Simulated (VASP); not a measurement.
# Si7PdC8 in VASP: notebook

Si7PdC8 is run at these levels: PBEsol+U; tasks: single point.

All numbers are computed with VASP 6.6.1; they aren't measurements. Logs are shortened: lines on timing, memory, paths and dates and some standing lists are left out, and cuts for length are marked.

## Step 1: The cell of the first run

The typed cell holds 16 atoms: a = 6.163 Å, b = 6.163 Å, c = 6.163 Å, α = 60.00°, β = 60.00°, γ = 60.00°.

## Step 2: Single point, PBEsol+U, collinear spin

INCAR

```
PREC = Accurate
ENCUT = 520
EDIFF = 1E-6
ISMEAR = 0
SIGMA = 0.05
LREAL = Auto
LASPH = T
NELM = 150
ALGO = Normal
ISIF = 2
LWAVE = F
LCHARG = T
ISPIN = 2
MAGMOM = 4 0 0 0 0 0 0 0 0 0 0 0 0 0 0 0
LORBIT = 11
LMAXMIX = 4
LDAU = T
LDAUTYPE = 2
LDAUL = 2 -1 -1
LDAUU = 2 0 0
LDAUJ = 0 0 0
LDAUPRINT = 1
GGA = PS
LELF = T
LVHAR = T
NBANDS = 53
```

KPOINTS

```
regular mesh
0
Gamma
  3 3 3
```

POSCAR

```
Si7PdC8
1.0
    0.0000000000      4.3580000000      4.3580000000
    4.3580000000      0.0000000000      4.3580000000
    4.3580000000      4.3580000000      0.0000000000
Pd Si C
1 7 8
Direct
    0.9985120068      0.0014817106      0.0001348684
    0.9959776440      0.9993993439      0.5023713880
    0.9960239966      0.5039575895      0.9977614746
    0.9960195893      0.5039464916      0.5023744001
    0.5006153515      0.9994179348      0.9977393167
    0.5005922752      0.9994411165      0.5022896129
    0.5006409381      0.5039571230      0.9977444199
    0.4982886190      0.5017127018      0.5000509255
    0.1331292654      0.1365160330      0.1348897383
    0.1330554484      0.1364773051      0.5957024134
    0.1331867839      0.5970788001      0.1349118402
    0.1239869420      0.6264598039      0.6248269315
    0.5940531588      0.1364707605      0.1347536752
    0.6230374944      0.1274138327      0.6248083382
    0.6230746445      0.6264712122      0.1257393475
    0.6230697129      0.6264859288      0.6248020359
```

Potentials or basis: VASP PAW PBE potentials, release 64 (Pd, Si, C).

Started as:

```bash
$ cat potpaw_PBE.64/Pd/POTCAR potpaw_PBE.64/Si/POTCAR potpaw_PBE.64/C/POTCAR > POTCAR
$ mpirun -np 1 vasp_std > vasp.out
```

OUTCAR:

```text
PREC = Accurate
   ENCUT = 520
   EDIFF = 1E-6
   ISMEAR = 0
   LREAL = Auto
   LASPH = T
   NELM = 150
   ISIF = 2
   ISPIN = 2
   LORBIT = 11
   GGA = PS

 ion  position               nearest neighbor table
   1  0.999  0.001  0.000-  11 2.04   9 2.04  10 2.04  13 2.04   7 3.08   5 3.08   4 3.08   2 3.08
                             3 3.08   6 3.08   6 3.08   3 3.08   2 3.08   4 3.08   5 3.08   7 3.08
   2  0.996  0.999  0.502-  10 1.86   9 1.86  12 1.88  14 1.88   5 3.05   6 3.05   3 3.05   4 3.05
                             1 3.08   8 3.08   8 3.08   1 3.08   4 3.11   3 3.11   6 3.11   5 3.11
   3  0.996  0.504  0.998-   9 1.86  11 1.86  12 1.88  15 1.88   7 3.05   4 3.05   2 3.05   5 3.05
                             1 3.08   8 3.08   8 3.08   1 3.08   5 3.11   2 3.11   4 3.11   7 3.11
   4  0.996  0.504  0.502-  10 1.86  11 1.86  12 1.88  16 1.88   7 3.05   3 3.05   2 3.05   6 3.05
                             1 3.08   8 3.08   8 3.08   1 3.08   6 3.11   2 3.11   3 3.11   7 3.11
   5  0.501  0.999  0.998-   9 1.86  13 1.86  14 1.88  15 1.88   2 3.05   3 3.05   7 3.05   6 3.05
                             1 3.08   8 3.08   8 3.08   1 3.08   6 3.11   7 3.11   3 3.11   2 3.11
   6  0.501  0.999  0.502-  13 1.86  10 1.86  14 1.88  16 1.88   2 3.05   5 3.05   4 3.05   7 3.05
                             1 3.08   8 3.08   8 3.08   1 3.08   7 3.11   4 3.11   5 3.11   2 3.11
   7  0.501  0.504  0.998-  11 1.86  13 1.86  16 1.88  15 1.88   4 3.05   3 3.05   5 3.05   6 3.05
                             1 3.08   8 3.08   8 3.08   1 3.08   6 3.11   5 3.11   3 3.11   4 3.11
   8  0.498  0.502  0.500-  14 1.88  12 1.88  16 1.88  15 1.88   3 3.08   4 3.08   5 3.08   7 3.08
                             2 3.08   6 3.08   6 3.08   2 3.08   7 3.08   5 3.08   4 3.08   3 3.08
   9  0.133  0.137  0.135-   3 1.86   2 1.86   5 1.86   1 2.04
  10  0.133  0.136  0.596-   4 1.86   2 1.86   6 1.86   1 2.04
  11  0.133  0.597  0.135-   3 1.86   7 1.86   4 1.86   1 2.04
  12  0.124  0.626  0.625-   4 1.88   3 1.88   2 1.88   8 1.88
  13  0.594  0.136  0.135-   7 1.86   5 1.86   6 1.86   1 2.04
  14  0.623  0.127  0.625-   5 1.88   6 1.88   2 1.88   8 1.88
  15  0.623  0.626  0.126-   7 1.88   5 1.88   3 1.88   8 1.88
  16  0.623  0.626  0.625-   7 1.88   4 1.88   6 1.88   8 1.88

  LATTYP: Found a face centered cubic cell.
 ALAT       =     8.7160000000

  Lattice vectors:

 A1 = (   0.0000000000,   4.3580000000,   4.3580000000)
 A2 = (   4.3580000000,   0.0000000000,   4.3580000000)
 A3 = (   4.3580000000,   4.3580000000,   0.0000000000)

Analysis of symmetry for initial positions (statically):
=====================================================================
 Subroutine PRICEL returns:
 Original cell was already a primitive cell.

 Routine SETGRP: Setting up the symmetry group for a
 face centered cubic supercell.

 Subroutine GETGRP returns: Found  1 space group operations
 (whereof  1 operations were pure point group operations)
 out of a pool of 48 trial point group operations.

The static configuration has the point symmetry C_1 .

Analysis of symmetry for dynamics (positions and initial velocities):
=====================================================================
 Subroutine PRICEL returns:
 Original cell was already a primitive cell.

 Routine SETGRP: Setting up the symmetry group for a
 face centered cubic supercell.

 Subroutine GETGRP returns: Found  1 space group operations
 (whereof  1 operations were pure point group operations)
 out of a pool of 48 trial point group operations.

The dynamic configuration has the point symmetry C_1 .

Analysis of structural, dynamic, and magnetic symmetry:
=====================================================================
 Subroutine PRICEL returns:
 Original cell was already a primitive cell.

 Routine SETGRP: Setting up the symmetry group for a
 face centered cubic supercell.

 Subroutine GETGRP returns: Found  1 space group operations
 (whereof  1 operations were pure point group operations)
 out of a pool of 48 trial point group operations.

The overall configuration has the point symmetry C_1 .

[... 154 lines left out ...]
 maximum number of plane-waves:      4477
 NGX is ok and might be reduce to    48

 number of electron      70.0000005 magnetization      -0.0101994

atom =   1  type =  1  l = 2

 onsite density matrix

spin component  1

  0.8405  0.0002 -0.0000 -0.0001 -0.0000
  0.0002  0.8405  0.0000 -0.0000 -0.0001
 -0.0000  0.0000  0.9513 -0.0001  0.0000
 -0.0001 -0.0000 -0.0001  0.8406 -0.0001
 -0.0000 -0.0001  0.0000 -0.0001  0.9513

spin component  2

  0.8405  0.0002 -0.0000 -0.0001 -0.0000
  0.0002  0.8405  0.0000 -0.0000 -0.0000
 -0.0000  0.0000  0.9513 -0.0001  0.0000
 -0.0001 -0.0000 -0.0001  0.8405 -0.0001
 -0.0000 -0.0000  0.0000 -0.0001  0.9513

 occupancies and eigenvectors

  o =  0.8403  v =  0.0000  0.0000  0.0000  0.0000  0.0000 -0.7323  0.6556 -0.0003 -0.1842  0.0000      0.0000  0.0000  0.0000  0.0000  0.0000  0.0000  0.0000  0.0000  0.0000  0.0000
  o =  0.8403  v = -0.7321  0.6557 -0.0003 -0.1848  0.0000  0.0000  0.0000  0.0000  0.0000  0.0000      0.0000  0.0000  0.0000  0.0000  0.0000  0.0000  0.0000  0.0000  0.0000  0.0000
  o =  0.8405  v =  0.0000  0.0000  0.0000  0.0000  0.0000 -0.0820 -0.3534 -0.0006 -0.9319 -0.0013      0.0000  0.0000  0.0000  0.0000  0.0000  0.0000  0.0000  0.0000  0.0000  0.0000
  o =  0.8406  v = -0.0810 -0.3531 -0.0006 -0.9321 -0.0013  0.0000  0.0000  0.0000  0.0000  0.0000      0.0000  0.0000  0.0000  0.0000  0.0000  0.0000  0.0000  0.0000  0.0000  0.0000
  o =  0.8407  v =  0.0000  0.0000  0.0000  0.0000  0.0000  0.6760  0.6673 -0.0004 -0.3126 -0.0001      0.0000  0.0000  0.0000  0.0000  0.0000  0.0000  0.0000  0.0000  0.0000  0.0000
  o =  0.8408  v =  0.6764  0.6674 -0.0004 -0.3116 -0.0001  0.0000  0.0000  0.0000  0.0000  0.0000      0.0000  0.0000  0.0000  0.0000  0.0000  0.0000  0.0000  0.0000  0.0000  0.0000
  o =  0.9513  v = -0.0000  0.0004  0.9490 -0.0003 -0.3152  0.0000  0.0000  0.0000  0.0000  0.0000      0.0000  0.0000  0.0000  0.0000  0.0000  0.0000  0.0000  0.0000  0.0000  0.0000
  o =  0.9513  v =  0.0000  0.0003 -0.3152  0.0014 -0.9490  0.0000  0.0000  0.0000  0.0000  0.0000      0.0000  0.0000  0.0000  0.0000  0.0000  0.0000  0.0000  0.0000  0.0000  0.0000
  o =  0.9513  v =  0.0000  0.0000  0.0000  0.0000  0.0000 -0.0000  0.0004  0.9513 -0.0003 -0.3084      0.0000  0.0000  0.0000  0.0000  0.0000  0.0000  0.0000  0.0000  0.0000  0.0000
  o =  0.9513  v =  0.0000  0.0000  0.0000  0.0000  0.0000  0.0000  0.0003 -0.3084  0.0014 -0.9513      0.0000  0.0000  0.0000  0.0000  0.0000  0.0000  0.0000  0.0000  0.0000  0.0000

 number of electron      70.0000005 magnetization       0.0021555

 Free energy of the ion-electron system (eV)
  ---------------------------------------------------
  ext. energy  EPLUGINS =         0.00000000
  ---------------------------------------------------
  free energy    TOTEN  =      -121.75607222 eV

  energy without entropy =     -121.75125507  energy(sigma->0) =     -121.75366364

 E-fermi :   9.0155     XC(G=0): -11.7220

 val. band max:        8.8056514028   @ k =   0.3333   0.3333   0.0000
 cond. band min:       9.0630421002   @ k =  -0.3333   0.3333  -0.3333
 fundamental gap:      0.2573906974
 Fermi energy:         9.0155380687

 spin component 1

 k-point     1 :       0.0000    0.0000    0.0000
  band No.  band energies     occupation
      1      -7.1772      1.00000
      2      -3.8005      1.00000
      3      -3.8003      1.00000
      4      -3.8001      1.00000
      5      -3.4771      1.00000
      6      -2.2737      1.00000
[... 689 lines left out ...]
     46      15.6530      0.00000
     47      15.8612      0.00000
 Fermi energy:         9.0155380687

 spin component 2

 k-point     1 :       0.0000    0.0000    0.0000
  band No.  band energies     occupation
      1      -7.1771      1.00000
      2      -3.8004      1.00000
      3      -3.8001      1.00000
      4      -3.7999      1.00000
      5      -3.4769      1.00000
      6      -2.2735      1.00000
[... 689 lines left out ...]
     46      15.6531      0.00000
     47      15.8613      0.00000
 [bands above 47 left out]

------------------------ aborting loop because EDIFF is reached ----------------------------------------

  FORCE on cell =-STRESS in cart. coord.  units (eV):
  Direction    XX          YY          ZZ          XY          YZ          ZX
  --------------------------------------------------------------------------------------
  -------------------------------------------------------------------------------------
  Total        7.1724832      7.1705420      7.1557868     -0.0094818     -0.0033351      0.0157800
  in kB       69.4206133     69.4018250     69.2590140     -0.0917717     -0.0322797      0.1527305
  external PRESSURE =      69.3604841 kB  Pullay stress =       0.0000000 kB

 VOLUME and BASIS-vectors are now :
 -----------------------------------------------------------------------------
  energy-cutoff  :      520.00
  volume of cell :      165.54
      direct lattice vectors                 reciprocal lattice vectors
     0.000000000  4.358000000  4.358000000    -0.114731528  0.114731528  0.114731528
     4.358000000  0.000000000  4.358000000     0.114731528 -0.114731528  0.114731528
     4.358000000  4.358000000  0.000000000     0.114731528  0.114731528 -0.114731528

 POSITION                                       TOTAL-FORCE (eV/Angst)
 -----------------------------------------------------------------------------------
      0.00705      4.35210      4.35797        -0.001310     -0.001659      0.001604
      6.54472      6.52981      8.69585         0.000225      0.000119      0.005588
      6.54449      8.68892      6.53692         0.002397      0.003786     -0.000159
      4.38555      6.53000      6.53685        -0.004891     -0.003416     -0.000835
      8.70361      6.52983      6.53715         0.004851      0.002126     -0.000031
      6.54454      4.37056      6.53715        -0.001672     -0.005427     -0.001456
[... 8 lines left out ...]
      3.27813      3.26333      5.44552         0.002113     -0.011157      0.005578
      5.45311      5.43823      5.44556         0.012014     -0.001809      0.005966
 -----------------------------------------------------------------------------------
    total drift:                                0.000971      0.001799     -0.007128

  FREE ENERGIE OF THE ION-ELECTRON SYSTEM (eV)
  ---------------------------------------------------
  free  energy   TOTEN  =      -121.7560722187 eV

  energy  without entropy=     -121.7512550665  energy(sigma->0) =     -121.75366364

 total charge

# of ion       s       p       d       tot
------------------------------------------
    1        0.627   0.656   8.789  10.072
    2        0.712   0.994   0.000   1.706
    3        0.712   0.994   0.000   1.706
    4        0.712   0.994   0.000   1.706
    5        0.712   0.994   0.000   1.706
    6        0.712   0.993   0.000   1.705
[... 8 lines left out ...]
   15        0.834   1.708   0.000   2.542
   16        0.834   1.708   0.000   2.542
--------------------------------------------------
tot         12.422  20.889   8.789  42.100

 magnetization (x)

# of ion       s       p       d       tot
------------------------------------------
    1        0.000   0.000   0.000   0.000
    2        0.000   0.000   0.000   0.000
    3        0.000   0.000   0.000   0.000
    4        0.000   0.000   0.000   0.000
    5        0.000   0.000   0.000   0.000
    6        0.000   0.000   0.000   0.000
[... 8 lines left out ...]
   15       -0.000  -0.000   0.000  -0.000
   16       -0.000  -0.000   0.000  -0.000
--------------------------------------------------
tot          0.000   0.000   0.000   0.001
```

It took 4.9 min on 1 thread of Intel Xeon 6975P-C (Granite Rapids), shared host; peak memory 0.48 GiB.

Results:

```
Free energy                                           : -121.7561 eV
Pressure                                              : 6.9 GPa
Largest force                                         : 0.307 eV/Å
Band gap on the k mesh                                : zero (filled and empty bands overlap)
Net moment                                            : 0.00 μB per cell
Valence electrons inside the program's atomic spheres : Pd 10.07; Si 1.71, 1.68 (each value once); C 2.49, 2.54 (each value once)
```

Forces on the atoms (eV/Å):
```
Pd  -0.001 -0.002  0.002
Si   0.000  0.000  0.006
Si   0.002  0.004  0.000
Si  -0.005 -0.003 -0.001
Si   0.005  0.002  0.000
Si  -0.002 -0.005 -0.001
Si  -0.001  0.000 -0.003
Si  -0.001  0.000  0.002
C   -0.183 -0.166 -0.176
C    0.166  0.183 -0.174
C    0.174 -0.172  0.180
C    0.012 -0.012 -0.004
C   -0.182  0.185  0.164
C    0.001 -0.001 -0.006
C    0.002 -0.011  0.006
C    0.012 -0.002  0.006
```

Eigenvalues of the final occupation matrices:
| site | spin | trace | eigenvalues |
| --- | --- | --- | --- |
| site 1 d | 1 | 4.42 | 0.84 0.84 0.84 0.95 0.95 |
| site 1 d | 2 | 4.42 | 0.84 0.84 0.84 0.95 0.95 |

Caveat: the k points lie up to 0.42 Å⁻¹ apart; the PAW data sets were made with another functional, which shifts forces and pressure a little; the U is typed as a test and isn't derived for this compound.

## Step 3: Single point, PBEsol+U, collinear spin, zero start

INCAR

```
PREC = Accurate ; ENCUT = 520
EDIFF = 1E-7 ; ISMEAR = 0
SIGMA = 0.05 ; LREAL = Auto
LASPH = T ; NELM = 150
ALGO = Normal ; ISIF = 2
LWAVE = F ; LCHARG = T
ISPIN = 2 ; MAGMOM = 0 0 0 0 0 0 0 0 0 0 0 0 0 0 0 0
LORBIT = 11 ; LMAXMIX = 4
LDAU = T ; LDAUTYPE = 2
LDAUL = 2 -1 -1 ; LDAUU = 2 0 0
LDAUJ = 0 0 0 ; LDAUPRINT = 1
GGA = PS ; LELF = T
LVHAR = T ; NBANDS = 53
```

KPOINTS is that of step 2.

POSCAR is that of step 2.

Potentials or basis: VASP PAW PBE potentials, release 64 (Pd, Si, C).

Started as:

```bash
$ cat potpaw_PBE.64/Pd/POTCAR potpaw_PBE.64/Si/POTCAR potpaw_PBE.64/C/POTCAR > POTCAR
$ mpirun -np 1 vasp_std > vasp.out
```

Wall time 6.1 min (1 thread of Intel Xeon 6975P-C (Granite Rapids), shared host); peak memory 0.48 GiB.

Results (log left out):

```yaml
Free_energy: -121.7561 eV
Pressure: 6.9 GPa
Largest_force: 0.307 eV/Å
Band_gap_on_the_k_mesh: zero (filled and empty bands overlap)
Net_moment: 0.00 μB per cell
Valence_electrons_inside_the_program's_atomic_spheres: Pd 10.07; Si 1.71, 1.68 (each value once); C 2.49, 2.54 (each value once)
```

Forces on the atoms (eV/Å):
```
Pd  -0.001 -0.002  0.002
Si   0.000  0.000  0.006
Si   0.002  0.004  0.000
Si  -0.005 -0.003 -0.001
Si   0.005  0.002  0.000
Si  -0.002 -0.006 -0.001
Si  -0.001  0.000 -0.003
Si  -0.001  0.000  0.002
C   -0.183 -0.166 -0.176
C    0.166  0.183 -0.174
C    0.174 -0.172  0.180
C    0.012 -0.012 -0.004
C   -0.182  0.185  0.164
C    0.001 -0.001 -0.006
C    0.002 -0.011  0.006
C    0.012 -0.002  0.006
```

Levels at points of the mesh, in eV from the Fermi level:
Spin up:
```tsv
k point	band 32	band 33	band 34	band 35	band 36	band 37	band 38	band 39
(0.00, 0.00, 0.00)	-1.41	-1.41	-1.41	0.38	0.38	0.38	2.34	2.34
```
Spin down:
| k point | band 31 | band 32 | band 33 | band 34 | band 35 | band 36 | band 37 | band 38 | band 39 | band 40 |
| --- | --- | --- | --- | --- | --- | --- | --- | --- | --- | --- |
| (0.00, 0.00, 0.00) | -1.83 | -1.41 | -1.41 | -1.41 | 0.38 | 0.38 | 0.38 | 2.34 | 2.34 | 2.34 |

Eigenvalues of the final occupation matrices:
```tsv
site	spin	trace	eigenvalues
site 1 d	1	4.42	0.84 0.84 0.84 0.95 0.95
site 1 d	2	4.42	0.84 0.84 0.84 0.95 0.95
```

Caveat: the k points lie up to 0.42 Å⁻¹ apart; the PAW data sets were made with another functional, which shifts forces and pressure a little; the U is typed as a test and isn't derived for this compound.

## Step 4: Single point, PBEsol+U, collinear spin

INCAR

```
SYSTEM = Si7PdC8
  ALGO = Normal
  EDIFF = 1E-6
  ENCUT = 520
  GGA = PS
  ISIF = 2
  ISMEAR = 0
  ISPIN = 2
  LASPH = .True.
  LCHARG = .False.
  LDAU = .True.
  LDAUJ = 0 0 0
  LDAUL = 2 -1 -1
  LDAUPRINT = 1
  LDAUTYPE = 2
  LDAUU = 2 0 0
  LMAXMIX = 4
  LORBIT = 11
  LREAL = Auto
  LWAVE = .False.
  MAGMOM = 4 0 0 0 0 0 0 0 0 0 0 0 0 0 0 0
  NBANDS = 53
  NELM = 150
  PREC = Accurate
  SIGMA = 0.05
```

KPOINTS

```
k-points
0
Gamma
  3 3 3
  0 0 0
```

POSCAR is that of step 3.

Started as:

```bash
$ cat potpaw_PBE.64/Pd/POTCAR potpaw_PBE.64/Si/POTCAR potpaw_PBE.64/C/POTCAR > POTCAR
$ mpirun -np 1 vasp_std > vasp.out
```

Run time: 5.5 min. Hardware: 1 thread of Intel Xeon 6975P-C (Granite Rapids), shared host; peak memory 0.48 GiB.

Results (log left out):

```yaml
Free_energy: -121.7561 eV
Pressure: 6.9 GPa
Largest_force: 0.307 eV/Å
Band_gap_on_the_k_mesh: zero (filled and empty bands overlap)
Net_moment: 0.00 μB per cell
Valence_electrons_inside_the_program's_atomic_spheres: Pd 10.07; Si 1.71, 1.68 (each value once); C 2.49, 2.54 (each value once)
```

Forces on the atoms (eV/Å):
```
Pd  -0.001 -0.002  0.002
Si   0.000  0.000  0.006
Si   0.002  0.004  0.000
Si  -0.005 -0.003 -0.001
Si   0.005  0.002  0.000
Si  -0.002 -0.005 -0.001
Si  -0.001  0.000 -0.003
Si  -0.001  0.000  0.002
C   -0.183 -0.166 -0.176
C    0.166  0.183 -0.174
C    0.174 -0.172  0.180
C    0.012 -0.012 -0.004
C   -0.182  0.185  0.164
C    0.001 -0.001 -0.006
C    0.002 -0.011  0.006
C    0.012 -0.002  0.006
```

Levels at points of the mesh, in eV from the Fermi level:
Spin up:
| k point | band 32 | band 33 | band 34 | band 35 | band 36 | band 37 | band 38 | band 39 |
| --- | --- | --- | --- | --- | --- | --- | --- | --- |
| (0.00, 0.00, 0.00) | -1.41 | -1.41 | -1.41 | 0.38 | 0.38 | 0.38 | 2.34 | 2.34 |
Spin down:
```tsv
k point	band 31	band 32	band 33	band 34	band 35	band 36	band 37	band 38	band 39	band 40
(0.00, 0.00, 0.00)	-1.83	-1.41	-1.41	-1.41	0.38	0.38	0.38	2.34	2.34	2.34
```

Eigenvalues of the final occupation matrices:
```tsv
site	spin	trace	eigenvalues
site 1 d	1	4.42	0.84 0.84 0.84 0.95 0.95
site 1 d	2	4.42	0.84 0.84 0.84 0.95 0.95
```

Caveat: the k points lie up to 0.42 Å⁻¹ apart; the PAW data sets were made with another functional, which shifts forces and pressure a little; the U is typed as a test and isn't derived for this compound.

The gap in the log of VASP goes by the Fermi energy; the results here count the filled bands.